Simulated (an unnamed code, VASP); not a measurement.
**Two plane-wave programs on NaB**

```
Na B
1.0
    -0.04923    2.76990    2.63445
     2.65305   -0.02618    2.61141
     2.63494    2.72874   -0.00807
Na B
1 1
Direct
  0.98791 0.00271 0.00925
  0.50291 0.47067 0.52176
```

Alike in both runs: task single point; functional PBE; k mesh 6 × 6 × 6; occupations fermi-dirac, width 0.15 eV; no spin polarisation.

|  | VASP | unnamed code |
| --- | --- | --- |
| version | VASP 6.6.1 | unnamed code |
| potentials or method | VASP PAW PBE potentials, release 64 (Na_pv, B), cutoff 520 eV | plane waves, PAW |
| valence electrons in the cell | 10 | 12 |

The unnamed code gave:

```
pressure (GPa)                                                : 0.5
traceless stress, the component that is largest in VASP (GPa) : -1.87
rms of the force components (eV/Å)                            : 0.129
```

Question: Estimate VASP's values.

Answer: Pressure (GPa): 0.5; traceless stress, the component that is largest in VASP (GPa): -1.89; rms of the force components (eV/Å): 0.129.

Atom by atom the forces differ by 0.001 eV/Å (rms over components). With one functional, cell and mesh, what is left measures potentials, basis and numerics. VASP's potentials hold 10 valence electrons a cell and the unnamed code's 12, so a difference there can come from the potentials and not from the codes. The unnamed code's warnings: stress scf threshold loose.

Run times:

|  | VASP | unnamed code |
| --- | --- | --- |
| wall time | not given | 3.3 s |
| run on | 1 core | 1 thread |
| processor | AMD EPYC 7R13 | Arm Neoverse V2 |
| launch command | `mpirun -np 1 vasp_std > vasp.out` | not recorded |

Each run was timed once on a shared host, so it is rough. A time includes anything else that the run computed. The unnamed code was a development build. These times show the scale of the cost.
